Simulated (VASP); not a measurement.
# GaAs (F-43m) in VASP: relaxation of cell and atoms with PBE

Aim: the relaxation of cell and atoms of GaAs with PBE.

Everything below comes from runs of VASP 6.6.1. Logs are shortened: lines on timing, memory, paths and dates and some standing lists are left out, and cuts for length are marked.

### 1 The cell of the first run

Symmetry: F-43m, No. 216, cubic system. The conventional cell has a = 5.744 Å, b = 5.744 Å, c = 5.744 Å, α = 90.00°, β = 90.00°, γ = 90.00°. Within 3.3 Å of Ga (site symmetry -43m) lie 4 As at 2.49 Å. As (site symmetry -43m) has 4 Ga at 2.49 Å within 3.3 Å.

### 2 Relaxation of cell and atoms, PBE

Input file INCAR:

```
  PREC = Accurate
  ENCUT = 500
  EDIFF = 1E-7
  ISMEAR = 0
  SIGMA = 0.05
  LREAL = F
  LASPH = T
  NELM = 120
  ALGO = Normal
  ISIF = 3
  LWAVE = F
  LCHARG = F
  GGA = PE
  IBRION = 2
  NSW = 80
  EDIFFG = -0.003
  GGA_COMPAT = F
  NELMIN = 4
```

Input file KPOINTS:

```
Automatic mesh
0
Gamma
  8 8 8
```

Input file POSCAR:

```
GaAs
1.0
    0.0000000000      2.8722500000      2.8722500000
    2.8722500000      0.0000000000      2.8722500000
    2.8722500000      2.8722500000      0.0000000000
Ga As
1 1
Direct
    0.0000000000      0.0000000000      0.0000000000
    0.2500000000      0.2500000000      0.2500000000
```

Potentials or basis: VASP PAW PBE potentials, release 64 (Ga_d, As).

The run is started by

```console
$ cat potpaw_PBE.64/Ga_d/POTCAR potpaw_PBE.64/As/POTCAR > POTCAR
$ mpirun -np 1 vasp_std > vasp.out
```

OUTCAR:

```text
PREC = Accurate
   ENCUT = 500
   EDIFF = 1E-7
   ISMEAR = 0
   LREAL = F
   LASPH = T
   NELM = 120
   ISIF = 3
   GGA = PE
   IBRION = 2
   NSW = 80
   EDIFFG = -0.003
   NELMIN = 4

 ion  position               nearest neighbor table
   1  0.000  0.000  0.000-   2 2.49   2 2.49   2 2.49   2 2.49
   2  0.250  0.250  0.250-   1 2.49   1 2.49   1 2.49   1 2.49

  LATTYP: Found a face centered cubic cell.
 ALAT       =     5.7445000000

  Lattice vectors:

 A1 = (   0.0000000000,   2.8722500000,   2.8722500000)
 A2 = (   2.8722500000,   0.0000000000,   2.8722500000)
 A3 = (   2.8722500000,   2.8722500000,   0.0000000000)

Analysis of symmetry for initial positions (statically):
=====================================================================
 Subroutine PRICEL returns:
 Original cell was already a primitive cell.

 Routine SETGRP: Setting up the symmetry group for a
 face centered cubic supercell.

 Subroutine GETGRP returns: Found 24 space group operations
 (whereof 24 operations were pure point group operations)
 out of a pool of 48 trial point group operations.

The static configuration has the point symmetry T_d .

Analysis of symmetry for dynamics (positions and initial velocities):
=====================================================================
 Subroutine PRICEL returns:
 Original cell was already a primitive cell.

 Routine SETGRP: Setting up the symmetry group for a
 face centered cubic supercell.

 Subroutine GETGRP returns: Found 24 space group operations
 (whereof 24 operations were pure point group operations)
 out of a pool of 48 trial point group operations.

The dynamic configuration has the point symmetry T_d .

 Subroutine INISYM returns: Found 24 space group operations
 (whereof 24 operations are pure point group operations),
 and found     1 'primitive' translations

----------------------------------------------------------------------------------------

                                     Primitive cell

  volume of cell :      47.3911

  direct lattice vectors                    reciprocal lattice vectors
     0.000000000  2.872250000  2.872250000    -0.174079554  0.174079554  0.174079554
     2.872250000  0.000000000  2.872250000     0.174079554 -0.174079554  0.174079554
     2.872250000  2.872250000  0.000000000     0.174079554  0.174079554 -0.174079554

  length of vectors
     4.061974905  4.061974905  4.061974905     0.301514633  0.301514633  0.301514633

  position of ions in fractional coordinates (direct lattice)
     0.000000000  0.000000000  0.000000000
     0.250000000  0.250000000  0.250000000

  ion indices of the primitive-cell ions
   primitive index   ion index
                 1           1
                 2           2

----------------------------------------------------------------------------------------

 KPOINTS: Automatic mesh

Automatic generation of k-mesh.
 Grid dimensions read from file:
 generate k-points for:    8    8    8

 Generating k-lattice:

  Cartesian coordinates                     Fractional coordinates (reciprocal lattice)
    -0.021759944  0.021759944  0.021759944     0.125000000  0.000000000  0.000000000
     0.021759944 -0.021759944  0.021759944     0.000000000  0.125000000  0.000000000
     0.021759944  0.021759944 -0.021759944     0.000000000  0.000000000  0.125000000

  Length of vectors
     0.037689329  0.037689329  0.037689329

  Shift w.r.t. Gamma in fractional coordinates (k-lattice)
     0.000000000  0.000000000  0.000000000

 Subroutine IBZKPT returns following result:
 ===========================================

 Found     29 irreducible k-points:

 Following reciprocal coordinates:
            Coordinates               Weight
  0.000000  0.000000  0.000000      1.000000
  0.125000  0.000000  0.000000      8.000000
  0.250000  0.000000  0.000000      8.000000
  0.375000  0.000000  0.000000      8.000000
  0.500000  0.000000  0.000000      4.000000
  0.125000  0.125000  0.000000      6.000000
[... 16 lines left out ...]
  0.500000  0.250000  0.125000     48.000000
 -0.375000  0.250000  0.125000     24.000000
 [... further k-points ...]
   k-points           NKPTS =     29   k-points in BZ     NKDIM =     29   number of bands    NBANDS=     13
   number of dos      NEDOS =    301   number of ions     NIONS =      2
   total plane-waves  NPLWV =  27000
   dimension x,y,z NGX =    30 NGY =   30 NGZ =   30
   dimension x,y,z NGXF=    60 NGYF=   60 NGZF=   60
   ions per type =               1   1
   NGX,Y,Z   is equivalent  to a cutoff of  12.28, 12.28, 12.28 a.u.
   NGXF,Y,Z  is equivalent  to a cutoff of  24.56, 24.56, 24.56 a.u.
 SYSTEM =  unknown system
   PREC   = accura    normal or accurate (medium, high low for compatibility)
   ISTART =      0    job   : 0-new  1-cont  2-samecut
   ICHARG =      2    charge: 1-file 2-atom 10-const
   ISPIN  =      1    spin polarized calculation?
   LNONCOLLINEAR =      F non collinear calculations
   LSORBIT =      F    spin-orbit coupling
   LASPH  =      T    aspherical Exc in radial PAW
   ENCUT  =  500.0 eV  36.75 Ry    6.06 a.u.   7.41  7.41  7.41*2*pi/ulx,y,z
   NELM   =    120;   NELMIN=  4; NELMDL= -5     # of ELM steps
   EDIFF  = 0.1E-06   stopping-criterion for ELM
   LREAL  =      F    real-space projection
   EDIFFG = -.3E-02   stopping-criterion for IOM
   NSW    =     80    number of steps for IOM
   IBRION =      2    ionic relax: 0-MD 1-quasi-New 2-CG
   NFREE  =      1    steps in history (QN), initial steepest desc. (CG)
   ISIF   =      3    stress and relaxation
   ISYM   =      2    0-nonsym 1-usesym 2-fastsym
   POTIM  = 0.5000    time-step for ionic-motion
   TEBEG  =    0.0;   TEEND  =   0.0 temperature during run
   PSTRESS=    0.0 pullay stress
   NELECT =      18.0000    total number of electrons
   NUPDOWN=      -1.0000    fix difference up-down
   EMIN   =  10.00;   EMAX   =-10.00  energy-range for DOS
   EFERMI =   0.00;   METHOD = LEGACY
   ISMEAR =     0;   SIGMA  =   0.05  broadening in eV -4-tet -1-fermi 0-gaus
   EFERMI_NEDOS =   21; number of points for ismear=-14 and -15
   IALGO  =     38    algorithm
   IMIX   =      4    mixing-type and parameters
     AMIX     =   0.40;   BMIX     =  1.00
     AMIX_MAG =   1.60;   BMIX_MAG =  1.00
  volume/ion in A,a.u.               =      23.70       159.91
  Fermi-wavevector in a.u.,A,eV,Ry     =   1.185587  2.240435 19.124574  1.405617
  Thomas-Fermi vector in A             =   2.321778
   LORBIT       =      0    0 simple, 1 ext, 2 COOP (PROOUT), +10 PAW based schemes
   GGA     = PE    functional components
   LHFCALC =     F    Hartree Fock is set to
   AEXX    =    0.0000 exact exchange contribution
   IVDW    =     0    specifies the selected vdW correction
   LEPSILON=     F    determine dielectric tensor
   LRPA    =     F    only Hartree local field effects (RPA)
 conjugate gradient relaxation of ions
 non-spin polarized calculation
 Gauss-broadening in eV      SIGMA  =   0.05
  energy-cutoff  :      500.00
  volume of cell :       47.39
 maximum number of plane-waves:      1243
 NGX is ok and might be reduce to    30

--------------------------------------- Ionic step        1  -------------------------------------------

 number of electron      17.9999987 magnetization

 Free energy of the ion-electron system (eV)
  ---------------------------------------------------
  ext. energy  EPLUGINS =         0.00000000
  ---------------------------------------------------
  free energy    TOTEN  =        -8.27110845 eV

  energy without entropy =       -8.27109646  energy(sigma->0) =       -8.27110246

------------------------ aborting loop because EDIFF is reached ----------------------------------------

  FORCE on cell =-STRESS in cart. coord.  units (eV):
  Direction    XX          YY          ZZ          XY          YZ          ZX
  --------------------------------------------------------------------------------------
  -------------------------------------------------------------------------------------
  Total        0.0489813      0.0489813      0.0489813     -0.0000000      0.0000000      0.0000000
  in kB        1.6559398      1.6559398      1.6559398     -0.0000000      0.0000000      0.0000000
  external PRESSURE =       1.6559398 kB  Pullay stress =       0.0000000 kB
[... 57 lines left out ...]
  energy  without entropy=       -8.2711390482  energy(sigma->0) =       -8.27115216

--------------------------------------- Ionic step        3  -------------------------------------------

 number of electron      17.9999988 magnetization

 Free energy of the ion-electron system (eV)
  ---------------------------------------------------
  ext. energy  EPLUGINS =         0.00000000
  ---------------------------------------------------
  free energy    TOTEN  =        -8.27117218 eV

  energy without entropy =       -8.27115017  energy(sigma->0) =       -8.27116118

 E-fermi :   3.5528     XC(G=0):  -9.3617

 val. band max:        3.4717109483   @ k =   0.0000   0.0000   0.0000
 cond. band min:       3.6179346420   @ k =   0.0000   0.0000   0.0000
 fundamental gap:      0.1462236937
 Fermi energy:         3.5528017499

 k-point     1 :       0.0000    0.0000    0.0000
  band No.  band energies     occupation
      1     -11.2549      2.00000
      2     -11.2549      2.00000
      3     -11.2549      2.00000
      4     -11.1874      2.00000
      5     -11.1874      2.00000
      6      -8.9030      2.00000
      7       3.4717      1.97819
      8       3.4717      1.97819
      9       3.4717      1.97819
     10       3.6179      0.06544
     11       7.1852      0.00000
     12       7.1852      0.00000
     13       7.1852      0.00000
[... 353 lines left out ...]
 k-point    24 :      -0.3750    0.2500    0.1250
  band No.  band energies     occupation
      1     -11.3267      2.00000
      2     -11.2340      2.00000
      3     -11.2276      2.00000
      4     -11.1908      2.00000
      5     -11.1843      2.00000
      6      -6.9761      2.00000
      7      -2.7885      2.00000
      8       0.4318      2.00000
      9       1.6664      2.00000
     10       6.3386      0.00000
     11       7.6442      0.00000
     12       9.6417      0.00000
     13      10.9318      0.00000

 [... further k-points ...]

------------------------ aborting loop because EDIFF is reached ----------------------------------------

  FORCE on cell =-STRESS in cart. coord.  units (eV):
  Direction    XX          YY          ZZ          XY          YZ          ZX
  --------------------------------------------------------------------------------------
  -------------------------------------------------------------------------------------
  Total        0.0019358      0.0019358      0.0019358     -0.0000000      0.0000000      0.0000000
  in kB        0.0652697      0.0652697      0.0652697     -0.0000000      0.0000000      0.0000000
  external PRESSURE =       0.0652697 kB  Pullay stress =       0.0000000 kB
[... 17 lines left out ...]
  FREE ENERGIE OF THE ION-ELECTRON SYSTEM (eV)
  ---------------------------------------------------
  free  energy   TOTEN  =        -8.2711721798 eV

  energy  without entropy=       -8.2711501732  energy(sigma->0) =       -8.27116118

 reached required accuracy - stopping structural energy minimisation
```

Wall time 47 s (1 thread of Intel Xeon (Emerald Rapids), shared host); peak memory 0.18 GiB.

What came out:

```
Free energy                           : -8.2712 eV
Relaxed volume                        : 23.76 Å³/atom
Relaxed cell                          : a = 4.066 Å, b = 4.066 Å, c = 4.066 Å, α = 60.00°, β = 60.00°, γ = 60.00°
Space group after relaxing (to 0.1 Å) : F-43m (No. 216)
Energy gained by relaxing             : 0.0 meV/atom
Ionic steps                           : 3
Pressure after relaxing               : 0.0 GPa
Band gap on the k mesh                : 0.15 eV
```

Final structure:
```
Ga As
1.0
     0.00000    2.87483    2.87483
     2.87483    0.00000    2.87483
     2.87483    2.87483    0.00000
Ga As
1 1
Direct
  0.00000 0.00000 0.00000
  0.25000 0.25000 0.25000
```

Levels at points of the mesh, in eV from the valence-band top:
```csv
k point,band 5,band 6,band 7,band 8,band 9,band 10,band 11,band 12,band 13
"(0.00, 0.00, 0.00)",-14.66,-12.37,0.00,0.00,0.00,0.15,3.71,3.71,3.71
"(0.50, 0.00, 0.00)",-14.66,-10.76,-6.37,-1.07,-1.07,0.86,4.61,4.61,7.70
"(0.50, 0.50, 0.00)",-14.65,-10.09,-6.59,-2.51,-2.51,1.56,1.67,9.77,9.77
```

Caveat: semilocal functionals underestimate gaps, and a narrow one can read as zero.
